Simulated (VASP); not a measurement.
A run of VASP 6.6.1 is set up as follows.

INCAR

```
SYSTEM = TlBr
PREC = Accurate ; ENCUT = 500
EDIFF = 1E-7 ; ISMEAR = -1
SIGMA = 0.05 ; LREAL = .FALSE.
LASPH = .TRUE. ; NELM = 120
ALGO = Normal ; ISIF = 3
LWAVE = .FALSE. ; LCHARG = .FALSE.
GGA = PE ; IBRION = 2
NSW = 80 ; EDIFFG = -0.01
PSTRESS = 100.0 ; GGA_COMPAT = .FALSE.
NELMIN = 4
```

File KPOINTS:

```
Automatic mesh
0
G
  7 7 7
  0 0 0
```

POSCAR

```
TlBr
1.0
    3.9800000000      0.0000000000      0.0000000000
    0.0000000000      3.9800000000      0.0000000000
    0.0000000000      0.0000000000      3.9800000000
Tl Br
1 1
Direct
    0.0000000000      0.0000000000      0.0000000000
    0.5000000000      0.5000000000      0.5000000000
```

Potentials or basis: VASP PAW PBE potentials, release 64 (Tl_d, Br).

The run is started by

```sh
$ cat potpaw_PBE.64/Tl_d/POTCAR potpaw_PBE.64/Br/POTCAR > POTCAR
$ mpirun -np 1 vasp_std > vasp.out
```

(1) Estimate the relaxed cell.

(2) Estimate the band gap on the k mesh.

Results:

(1) a = 3.715 Å, b = 3.715 Å, c = 3.715 Å, α = 90.00°, β = 90.00°, γ = 90.00°.

(2) 1.73 eV (least direct gap 2.01 eV).

Caveat: the cell is relaxed towards a set pressure, so the run minimises the enthalpy, not the energy; spin-orbit coupling is left out, which moves the levels of the heavy elements; an odd mesh through Γ misses points on the zone boundary, where band edges can lie.

The PBE cell relaxation behind this (2 atoms in its input) took 93 s of wall time on one MPI rank of Intel Xeon 8259CL. The host was shared, so the time is rough.
